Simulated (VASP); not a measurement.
Here is a VASP 6.6.1 calculation.

POSCAR

```
BeS
1.0
    0.0446385430      2.4302586488      2.4302586488
    2.4302586488      0.0446385430      2.4302586488
    2.4302586488      2.4302586488      0.0446385430
Be S
1 1
Direct
    0.0009896310      0.0009896310      0.0009896310
    0.2490103690      0.2490103690      0.2490103690
```

INCAR.step1

```
ALGO     = Normal         # electronic algorithm
EDIFF    = 1E-4           # SCF threshold, eV
ENCUT    = 520            # plane-wave cutoff, eV
GGA      = PE             # functional
ISMEAR   = 0              # smearing method
LASPH    = T              # aspherical terms in the spheres
LCHARG   = F              # write CHGCAR
LREAL    = F              # projectors in reciprocal space
LWAVE    = T              # write WAVECAR
NBANDS   = 11             # bands
NELM     = 100            # most SCF steps
PREC     = Accurate       # precision mode
SIGMA    = 0.01           # smearing width, eV
```

File INCAR.step2:

```
ALGO     = Normal         # electronic algorithm
EDIFF    = 1E-7           # SCF threshold, eV
ENCUT    = 520            # plane-wave cutoff, eV
ISIF     = 2              # what is computed and relaxed
ISMEAR   = 0              # smearing method
ISTART   = 1            
LASPH    = T              # aspherical terms in the spheres
LCHARG   = F              # write CHGCAR
LMIXTAU  = T            
LREAL    = F              # projectors in reciprocal space
LWAVE    = F              # write WAVECAR
METAGGA  = R2SCAN         # meta-GGA
NBANDS   = 11             # bands
NELM     = 100            # most SCF steps
PREC     = Accurate       # precision mode
SIGMA    = 0.01           # smearing width, eV
```

The input KPOINTS:

```
k-points
0
Gamma
  10 10 10
```

Potentials or basis: VASP PAW PBE potentials, release 64 (Be, S).

Launch:

```bash
$ cat potpaw_PBE.64/Be/POTCAR potpaw_PBE.64/S/POTCAR > POTCAR
$ cp INCAR.step1 INCAR
$ mpirun -np 1 vasp_std > vasp.out
$ cp INCAR.step2 INCAR
$ mpirun -np 1 vasp_std > vasp.out
```

Problem. Predict the pressure.

Solution. 3.7 GPa.

Problem. Predict the band gap on the k mesh.

Solution. 3.43 eV, indirect (least direct gap 5.82 eV).

Stress tensor (GPa, compression positive):
```
 3.74 -1.71 -1.71
-1.71  3.74 -1.71
-1.71 -1.71  3.74
```

Caveat: the cell differs from its parent crystal (epitaxial 111 strain -2.0%); the PAW data sets were made with another functional, which shifts forces and pressure a little. A k mesh can miss the band edges.

Run time: the r2SCAN single point behind this (2 atoms in its input) took 2 min of wall time on one MPI rank of Intel Xeon 6975P-C. The host was shared, so the time is rough.
